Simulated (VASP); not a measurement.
TiCl, 2 atoms in the cell. The cell holds a cluster in a box, 2 atoms: a = 9.300 Å, b = 9.700 Å, c = 10.100 Å, α = 90.00°, β = 90.00°, γ = 90.00°. 

| Property | Result |
| --- | --- |
| Program | VASP 6.6.1 |
| Task | single point |
| Functional | PBE |
| Potentials or basis | VASP PAW PBE potentials, release 64 (Ti_sv, Cl) |
| Cutoff | 400 eV |
| k mesh | 1 × 1 × 1 |
| Occupations | fermi-dirac, width 0.1 eV |
| Spin | collinear spin |
| Starting moments | [2.0, -1.0] μB |
| Dipole correction | no |
| Further INCAR settings | ALGO = Normal; EDIFF = 1e-06; NBANDS = 20 |

Potentials or basis: VASP PAW PBE potentials, release 64 (Ti_sv, Cl).

The run is started by

```bash
$ cat potpaw_PBE.64/Ti_sv/POTCAR potpaw_PBE.64/Cl/POTCAR > POTCAR
$ mpirun -np 1 vasp_gam > vasp.out
```

Hardware: 1 thread of Intel Xeon 8481C (shared host).

Task: How long does it take, and how much memory?

Result: It took 3.8 min on 1 thread of Intel Xeon 8481C (shared host), peak memory 0.82 GiB. Counts: scf iterations 53, k points 1.
